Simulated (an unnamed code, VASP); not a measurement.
GaN: VASP beside the unnamed code

```
Ga N
1.0
    -3.18000    0.00000    0.00000
    -1.59000   -2.75396    0.00000
     0.00000    0.00000   11.08200
Ga N
4 4
Direct
  0.33333 0.33333 0.61184
  0.33333 0.33333 0.14568
  0.66667 0.66667 0.84492
  0.66667 0.66667 0.37876
  0.33333 0.33333 0.78665
  0.33333 0.33333 0.32049
  0.66667 0.66667 0.08741
  0.66667 0.66667 0.55357
```

Alike in both runs: task single point; functional r2SCAN; k mesh 10 × 10 × 3; occupations gaussian, width 0.05 eV; no spin polarisation.

|  | VASP | unnamed code |
| --- | --- | --- |
| version | VASP 6.6.1 | unnamed code |
| potentials or method | VASP PAW PBE potentials, release 64 (Ga_d, N), cutoff 520 eV | scalar-relativistic, plane waves, PAW |
| valence electrons in the cell | 72 | 72 |

```tsv
	VASP	unnamed code	unnamed code less VASP
gap on the k mesh at the Fermi level (eV)	0.35	0.36	+0.012
least direct gap on the mesh (eV)	0.35	0.36	+0.012
pressure (GPa)	-2.2	-3.2	-1.00
traceless stress, the component that is largest in VASP (GPa)	-5.24	-5.01	+0.231
rms of the force components (eV/Å)	0.735	0.718	-0.0169
```

VASP's potentials were made for PBE, not for r2SCAN. Atom by atom the forces differ by 0.025 eV/Å (rms over components).

Run times:

- unnamed code: 17 s of wall time on 2 threads of a virtual AMD Turin (Zen 5), started by `dft run input.yaml --threads 2 --pin off --max-ram 5120MiB --backend cpu --events-out ev --progress --plain --runs-dir out`.

Each time is that of a single run on a host shared with other jobs, which can slow it. A run may also have computed things that aren't shown. The unnamed code was a development build. These times show the scale of the cost.
